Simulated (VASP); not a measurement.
# GaP (R-3m) in VASP: a series of runs

GaP is run at these levels: PBE; tasks: single point.

Everything below comes from runs of VASP 6.6.1. Logs are shortened: lines on timing, memory, paths and dates and some standing lists are left out, and cuts for length are marked.

### Step 1. The cell of the first run

Symmetry: R-3m, No. 166, trigonal system. Conventional cell: a = 3.833 Å, b = 3.833 Å, c = 19.830 Å, α = 90.00°, β = 90.00°, γ = 120.00°. Ga (site symmetry 3m) has 3 P at 2.38 Å and 1 Ga at 2.55 Å within 3.1 Å. Within 3.0 Å of P (site symmetry 3m) lie 1 P at 2.28 Å and 3 Ga at 2.38 Å.

### Step 2. Single point, PBE (21.03 Å³/atom)

File INCAR:

```
PREC = Accurate ; ENCUT = 520
EDIFF = 1E-6 ; ISMEAR = 0
SIGMA = 0.05 ; LREAL = False
LASPH = True ; NELM = 60
ALGO = Normal ; ISIF = 2
LWAVE = False ; LCHARG = False
GGA = PE ; NBANDS = 26
```

File KPOINTS:

```
regular mesh
0
Gamma
  9 9 9
```

File POSCAR:

```
GaP
1.0
    1.9165577450      1.1065251300      6.6100798920
   -1.9165577450      1.1065251300      6.6100798920
    0.0000000000     -2.2130502600      6.6100798920
Ga P
2 2
Direct
    0.4355841032      0.4355841032      0.4355841032
    0.5644158968      0.5644158968      0.5644158968
    0.0575077006      0.0575077006      0.0575077006
    0.9424922994      0.9424922994      0.9424922994
```

Potentials or basis: VASP PAW PBE potentials, release 64 (Ga_d, P).

Command:

```bash
$ cat potpaw_PBE.64/Ga_d/POTCAR potpaw_PBE.64/P/POTCAR > POTCAR
$ mpirun -np 1 vasp_std > vasp.out
```

OUTCAR:

```text
PREC = Accurate
   ENCUT = 520
   EDIFF = 1E-6
   ISMEAR = 0
   LREAL = False
   LASPH = True
   NELM = 60
   ISIF = 2
   GGA = PE

 ion  position               nearest neighbor table
   1  0.436  0.436  0.436-   3 2.38   3 2.38   3 2.38   2 2.55
   2  0.564  0.564  0.564-   4 2.38   4 2.38   4 2.38   1 2.55
   3  0.058  0.058  0.058-   4 2.28   1 2.38   1 2.38   1 2.38
   4  0.942  0.942  0.942-   3 2.28   2 2.38   2 2.38   2 2.38

  LATTYP: Found a trigonal (rhomboedric) cell.
 ALAT       =     6.9707063940
 COS(alpha) =     0.8488109869

  Lattice vectors:

 A1 = (   1.9165577450,   1.1065251300,   6.6100798920)
 A2 = (  -1.9165577450,   1.1065251300,   6.6100798920)
 A3 = (   0.0000000000,  -2.2130502600,   6.6100798920)

Analysis of symmetry for initial positions (statically):
=====================================================================
 Subroutine PRICEL returns:
 Original cell was already a primitive cell.

 Routine SETGRP: Setting up the symmetry group for a
 trigonal (rhombohedral) supercell.

 Subroutine GETGRP returns: Found 12 space group operations
 (whereof 12 operations were pure point group operations)
 out of a pool of 12 trial point group operations.

The static configuration has the point symmetry D_3d.

Analysis of symmetry for dynamics (positions and initial velocities):
=====================================================================
 Subroutine PRICEL returns:
 Original cell was already a primitive cell.

 Routine SETGRP: Setting up the symmetry group for a
 trigonal (rhombohedral) supercell.

 Subroutine GETGRP returns: Found 12 space group operations
 (whereof 12 operations were pure point group operations)
 out of a pool of 12 trial point group operations.

The dynamic configuration has the point symmetry D_3d.

 Subroutine INISYM returns: Found 12 space group operations
 (whereof 12 operations are pure point group operations),
 and found     1 'primitive' translations

----------------------------------------------------------------------------------------

                                     Primitive cell

  volume of cell :      84.1087

  direct lattice vectors                    reciprocal lattice vectors
     1.916557745  1.106525130  6.610079892     0.260884391  0.150621673  0.050428034
    -1.916557745  1.106525130  6.610079892    -0.260884391  0.150621673  0.050428034
     0.000000000 -2.213050260  6.610079892     0.000000000 -0.301243347  0.050428034

[... 82 lines left out ...]
   LNONCOLLINEAR =      F non collinear calculations
   LSORBIT =      F    spin-orbit coupling
   LASPH  =      T    aspherical Exc in radial PAW
   ENCUT  =  520.0 eV  38.22 Ry    6.18 a.u.  12.96 12.96 12.96*2*pi/ulx,y,z
   NELM   =     60;   NELMIN=  2; NELMDL= -5     # of ELM steps
   EDIFF  = 0.1E-05   stopping-criterion for ELM
   LREAL  =      F    real-space projection
   EDIFFG = 0.1E-04   stopping-criterion for IOM
   NSW    =      0    number of steps for IOM
   IBRION =     -1    ionic relax: 0-MD 1-quasi-New 2-CG
   NFREE  =      0    steps in history (QN), initial steepest desc. (CG)
   ISIF   =      2    stress and relaxation
   ISYM   =      2    0-nonsym 1-usesym 2-fastsym
   POTIM  = 0.5000    time-step for ionic-motion
   TEBEG  =    0.0;   TEEND  =   0.0 temperature during run
   PSTRESS=    0.0 pullay stress
   NELECT =      36.0000    total number of electrons
   NUPDOWN=      -1.0000    fix difference up-down
   EMIN   =  10.00;   EMAX   =-10.00  energy-range for DOS
   EFERMI =   0.00;   METHOD = LEGACY
   ISMEAR =     0;   SIGMA  =   0.05  broadening in eV -4-tet -1-fermi 0-gaus
   EFERMI_NEDOS =   21; number of points for ismear=-14 and -15
   IALGO  =     38    algorithm
   IMIX   =      4    mixing-type and parameters
     AMIX     =   0.40;   BMIX     =  1.00
     AMIX_MAG =   1.60;   BMIX_MAG =  1.00
  volume/ion in A,a.u.               =      21.03       141.90
  Fermi-wavevector in a.u.,A,eV,Ry     =   1.233754  2.331457 20.710097  1.522149
  Thomas-Fermi vector in A             =   2.368472
   LORBIT       =      0    0 simple, 1 ext, 2 COOP (PROOUT), +10 PAW based schemes
   GGA     = PE    functional components
   LHFCALC =     F    Hartree Fock is set to
   AEXX    =    0.0000 exact exchange contribution
   IVDW    =     0    specifies the selected vdW correction
   LEPSILON=     F    determine dielectric tensor
   LRPA    =     F    only Hartree local field effects (RPA)
 non-spin polarized calculation
 Gauss-broadening in eV      SIGMA  =   0.05
  energy-cutoff  :      520.00
  volume of cell :       84.11
 maximum number of plane-waves:      2283
 NGX is ok and might be reduce to    54

 number of electron      35.9999995 magnetization

 Free energy of the ion-electron system (eV)
  ---------------------------------------------------
  ext. energy  EPLUGINS =         0.00000000
  ---------------------------------------------------
  free energy    TOTEN  =       -17.68664569 eV

  energy without entropy =      -17.68664569  energy(sigma->0) =      -17.68664569

 E-fermi :   4.8299     XC(G=0):  -9.6753

 val. band max:        4.6320326286   @ k =   0.0000   0.0000   0.0000
 cond. band min:       5.3961850501   @ k =   0.4444   0.4444  -0.0000
 fundamental gap:      0.7641524215
 Fermi energy:         4.8299134343

 k-point     1 :       0.0000    0.0000    0.0000
  band No.  band energies     occupation
      1     -10.1295      2.00000
      2     -10.0291      2.00000
      3     -10.0291      2.00000
      4     -10.0212      2.00000
      5     -10.0212      2.00000
      6      -9.9624      2.00000
[... 685 lines left out ...]
     25      13.1359      0.00000
     26      14.2479      0.00000

 [... further k-points ...]
[... 5 lines left out ...]
  --------------------------------------------------------------------------------------
  -------------------------------------------------------------------------------------
  Total        1.1519118      1.1519118     -2.5973385      0.0000000      0.0000000      0.0000000
  in kB       21.9426289     21.9426289    -49.4763876      0.0000000      0.0000000      0.0000000
  external PRESSURE =      -1.8637099 kB  Pullay stress =       0.0000000 kB

 VOLUME and BASIS-vectors are now :
 -----------------------------------------------------------------------------
  energy-cutoff  :      520.00
  volume of cell :       84.11
      direct lattice vectors                 reciprocal lattice vectors
     1.916557745  1.106525130  6.610079892     0.260884391  0.150621673  0.050428034
    -1.916557745  1.106525130  6.610079892    -0.260884391  0.150621673  0.050428034
     0.000000000 -2.213050260  6.610079892     0.000000000 -0.301243347  0.050428034

 POSITION                                       TOTAL-FORCE (eV/Angst)
 -----------------------------------------------------------------------------------
      0.00000      0.00000      8.63774         0.000000      0.000000      0.199611
      0.00000      0.00000     11.19250         0.000000     -0.000000     -0.199611
      0.00000      0.00000      1.14039         0.000000      0.000000     -0.441478
      0.00000      0.00000     18.68985         0.000000      0.000000      0.441478
 -----------------------------------------------------------------------------------
    total drift:                                0.000000      0.000000      0.000000

  FREE ENERGIE OF THE ION-ELECTRON SYSTEM (eV)
  ---------------------------------------------------
  free  energy   TOTEN  =       -17.6866456929 eV

  energy  without entropy=      -17.6866456929  energy(sigma->0) =      -17.68664569
```

OSZICAR:

```text
N       E                     dE             d eps       ncg     rms          rms(c)
DAV:   1     0.233779551344E+03    0.23378E+03   -0.17113E+04  4462   0.201E+03
DAV:   2     0.969569698965E+01   -0.22408E+03   -0.21592E+03  4788   0.435E+02
DAV:   3    -0.170769710392E+02   -0.26773E+02   -0.26305E+02  5516   0.120E+02
DAV:   4    -0.179581651821E+02   -0.88119E+00   -0.87791E+00  5334   0.223E+01
DAV:   5    -0.179809919142E+02   -0.22827E-01   -0.22804E-01  5958   0.331E+00    0.615E+00
DAV:   6    -0.177314402420E+02    0.24955E+00   -0.37522E-01  6268   0.879E+00    0.367E+00
DAV:   7    -0.176853207750E+02    0.46119E-01   -0.26138E-01  5210   0.283E+00    0.983E-01
DAV:   8    -0.176859778161E+02   -0.65704E-03   -0.31957E-02  5358   0.196E+00    0.275E-01
DAV:   9    -0.176863711947E+02   -0.39338E-03   -0.39845E-03  5446   0.613E-01    0.109E-01
DAV:  10    -0.176865130400E+02   -0.14185E-03   -0.62407E-04  5974   0.167E-01    0.416E-02
DAV:  11    -0.176866340946E+02   -0.12105E-03   -0.13630E-04  4832   0.861E-02    0.156E-02
DAV:  12    -0.176866443264E+02   -0.10232E-04   -0.14720E-05  5700   0.225E-02    0.947E-03
DAV:  13    -0.176866455387E+02   -0.12123E-05   -0.35321E-06  4182   0.154E-02    0.109E-03
DAV:  14    -0.176866456929E+02   -0.15422E-06   -0.28395E-07  2848   0.381E-03
   1 F= -.17686646E+02 E0= -.17686646E+02  d E =-.126198E-10
```

stdout:

```text
POSCAR found type information on POSCAR GaP
 POSCAR found :  2 types and       4 ions
 scaLAPACK will be used
 LDA part: xc-table for (Slater+PW92), standard interpolation
 POSCAR, INCAR and KPOINTS ok, starting setup
 FFT: planning ... GRIDC
 FFT: planning ... GRID_SOFT
 FFT: planning ... GRID
 WAVECAR not read
 entering main loop
```

It took 5.6 min on 1 thread of AMD EPYC 9R14 (Zen 4), shared host; peak memory 0.45 GiB.

Results:

- Free energy: -17.6866 eV
- Pressure: -0.2 GPa
- Largest force: 0.441 eV/Å
- Band gap on the k mesh: 0.76 eV (least direct gap 1.06 eV)

Forces on the atoms (eV/Å):
```
Ga   0.000  0.000  0.200
Ga   0.000  0.000 -0.200
P    0.000  0.000 -0.441
P    0.000  0.000  0.441
```

Stress tensor (GPa, compression positive):
```
 2.19  0.00  0.00
 0.00  2.19  0.00
 0.00  0.00 -4.95
```

Caveat: the stress differs along the axes, from -5 to 2 GPa; semilocal functionals underestimate gaps, and a narrow one can read as zero.

### Step 3. Single point, PBE (21.03 Å³/atom)

File INCAR:

```
SYSTEM = GaP
PREC = Accurate ; ENCUT = 520
EDIFF = 1E-6 ; ISMEAR = 0
SIGMA = 0.05 ; LREAL = .False.
LASPH = .True. ; NELM = 80
ALGO = Normal ; ISIF = 2
LWAVE = .False. ; LCHARG = .False.
GGA = PE ; NBANDS = 26
```

File KPOINTS:

```
Automatic mesh
0
Gamma
  9 9 9
  0 0 0
```

File POSCAR:

```
GaP
1.0
    1.9951645299      1.1519087784      6.0994839900
   -1.9951645299      1.1519087784      6.0994839900
    0.0000000000     -2.3038175569      6.0994839900
Ga P
2 2
Direct
    0.4355841032      0.4355841032      0.4355841032
    0.5644158968      0.5644158968      0.5644158968
    0.0575077006      0.0575077006      0.0575077006
    0.9424922994      0.9424922994      0.9424922994
```

Potentials or basis: VASP PAW PBE potentials, release 64 (Ga_d, P).

Command:

```bash
$ cat potpaw_PBE.64/Ga_d/POTCAR potpaw_PBE.64/P/POTCAR > POTCAR
$ mpirun -np 1 vasp_std > vasp.out
```

Wall time 3.7 min (1 thread of AMD EPYC 9R14 (Zen 4), shared host); peak memory 0.38 GiB.

Results (log left out):

```
Free energy            : -17.5178 eV
Pressure               : 1.5 GPa
Largest force          : 1.274 eV/Å
Band gap on the k mesh : 0.50 eV (least direct gap 0.55 eV)
```

Forces on the atoms (eV/Å):
```
Ga   0.000  0.000 -0.645
Ga   0.000  0.000  0.645
P    0.000  0.000  1.274
P    0.000  0.000 -1.274
```

Stress tensor (GPa, compression positive):
```
-3.91  0.00  0.00
 0.00 -3.91  0.00
 0.00  0.00 12.39
```

Levels at points of the mesh, in eV from the valence-band top:
```tsv
k point	band 16	band 17	band 18	band 19	band 20	band 21
(0.00, 0.00, 0.00)	-0.21	0.00	0.00	0.57	1.53	3.29
```

Caveat: the stress differs along the axes, from -4 to 12 GPa; semilocal functionals underestimate gaps, and a narrow one can read as zero; forces of over 1 eV/Å act on the atoms, so gaps and moduli don't describe the material at rest.
